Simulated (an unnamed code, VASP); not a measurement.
## Two plane-wave programs on NaI

```xyz
2
Lattice="0.0000 3.2364 3.2364 3.4791 0.0000 3.2364 3.4791 3.2364 0.0000" Properties=species:S:1:pos:R:3 pbc="T T T"
Na    0.0000    0.0000    0.0000
I     3.4791    3.2364    3.2364
```

Change from the starting cell: strain +0.0750 x Voigt [1, 0, 0, 0, 0, 0], atoms carried along.

Alike in both runs: task single point; functional PBE; k mesh 6 × 6 × 6; occupations gaussian, width 0.05 eV; no spin polarisation.

|  | VASP | unnamed code |
| --- | --- | --- |
| version | VASP 6.6.1 | unnamed code |
| potentials or method | VASP PAW PBE potentials, release 64 (Na_pv, I) | scalar-relativistic, plane waves, PAW |
| plane-wave cutoff (eV) | 500 | 420 |
| valence electrons in the cell | 14 | 26 |

|  | VASP | unnamed code | unnamed code less VASP |
| --- | --- | --- | --- |
| gap on the k mesh at the Fermi level (eV) | 3.43 | 3.44 | +0.003 |
| least direct gap on the mesh (eV) | 3.43 | 3.44 | +0.003 |
| pressure (GPa) | -0.5 | -0.5 | 0.00 |
| traceless stress, the component that is largest in VASP (GPa) | -0.68 | -0.68 | +0.005 |

VASP's potentials hold 14 valence electrons a cell and the unnamed code's 26, so a difference there can come from the potentials and not from the codes.

Neither program's run includes spin-orbit coupling.

Time and hardware:

- unnamed code: 2.4 s of wall time on 1 thread of an Arm Neoverse V2, started by `dft run input.yaml --threads 1 --pin off --max-ram 2560MiB --backend cpu --events-out ev --progress --plain --runs-dir out`.

Each run was timed once on a host shared with other jobs, which can slow it. A time includes anything else that the run computed. The unnamed code was a development build.
